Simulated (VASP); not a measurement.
A run of VASP 6.6.1:

Contents of INCAR:

```
SYSTEM = TiO2
  PREC = Accurate
  ENCUT = 600
  EDIFF = 1E-6
  ISMEAR = 0
  SIGMA = 0.05
  LREAL = .False.
  LASPH = .True.
  NELM = 120
  ALGO = Normal
  ISIF = 2
  LWAVE = .False.
  LCHARG = .False.
  GGA = CA
  NBANDS = 33
  GGA_COMPAT = .False.
```

File KPOINTS:

```
regular mesh
0
Gamma
  8 8 6
  0 0 0
```

Contents of POSCAR:

```
TiO2
1.0
    2.6439701434     -2.6439844221     -0.0200417418
    2.6439701434      2.6439844221     -0.0200417418
   -2.6076207123      0.0000000000      4.8900182643
Ti O
2 4
Direct
    0.1250838811      0.8749161189      0.2500000000
    0.8749161189      0.1250838811      0.7500000000
    0.3329229847      0.0831208130      0.6659429413
    0.6670770153      0.9168791870      0.3340570587
    0.9168791870      0.6670770153      0.8340570587
    0.0831208130      0.3329229847      0.1659429413
```

Potentials or basis: VASP PAW LDA potentials, release 64 (Ti_sv, O).

Run with:

```bash
$ cat potpaw_LDA.64/Ti_sv/POTCAR potpaw_LDA.64/O/POTCAR > POTCAR
$ mpirun -np 1 vasp_std > vasp.out
```

Hardware: 1 thread of Oxide Virtual Turin-like Processor, with other jobs on the host.

Problem. How long does it take, and how much memory?

Solution. It took 6.2 min on 1 thread of Oxide Virtual Turin-like Processor (shared host), peak memory 0.31 GiB. Counts: scf iterations 16, k points 114.
